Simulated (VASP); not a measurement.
# Ti3SiPd2: single point with PBE

The system is Ti3SiPd2.

```
Ti Si Pd
1.0
     5.49161    0.00000    0.00000
    -2.74581    4.75587    0.00000
     0.00000    0.00000    4.32227
Ti Si Pd
3 1 2
Direct
  0.50000 0.00000 0.00000
  0.00000 0.50000 0.00000
  0.50000 0.50000 0.00000
  0.00000 0.00000 0.00000
  0.33333 0.66667 0.50000
  0.66667 0.33333 0.50000
```

The cell was generated, and may not be a known phase.

- Program: VASP 6.6.1
- Task: single point
- Functional: PBE
- Potentials or basis: VASP PAW PBE potentials, release 64 (Ti_sv, Si, Pd)
- Cutoff: 500 eV
- k mesh: 5 × 5 × 3
- Occupations: gaussian, width 0.2 eV
- Spin: no spin polarisation
- Dipole correction: no
- Further INCAR settings: ALGO = Normal; EDIFF = 1e-06; NBANDS = 39

| Quantity | Value |
| --- | --- |
| Pressure | 0.0 GPa |
| Band gap on the k mesh | zero (bands 30 and 31 overlap by 0.05 eV) |

Stress tensor (GPa, compression positive):
```
 0.35  0.00  0.00
 0.00  0.35  0.00
 0.00  0.00 -0.75
```

Levels at points of the mesh, in eV from the Fermi level:
| k point | band 28 | band 29 | band 30 | band 31 | band 32 | band 33 |
| --- | --- | --- | --- | --- | --- | --- |
| (0.00, 0.00, 0.00) | -0.51 | -0.51 | -0.18 | 0.37 | 0.86 | 0.86 |

Wall time 52 s on 1 thread of Intel Xeon 8481C, on a shared host, peak memory 0.23 GiB.

Caveat: the k points lie up to 0.48 Å⁻¹ apart.
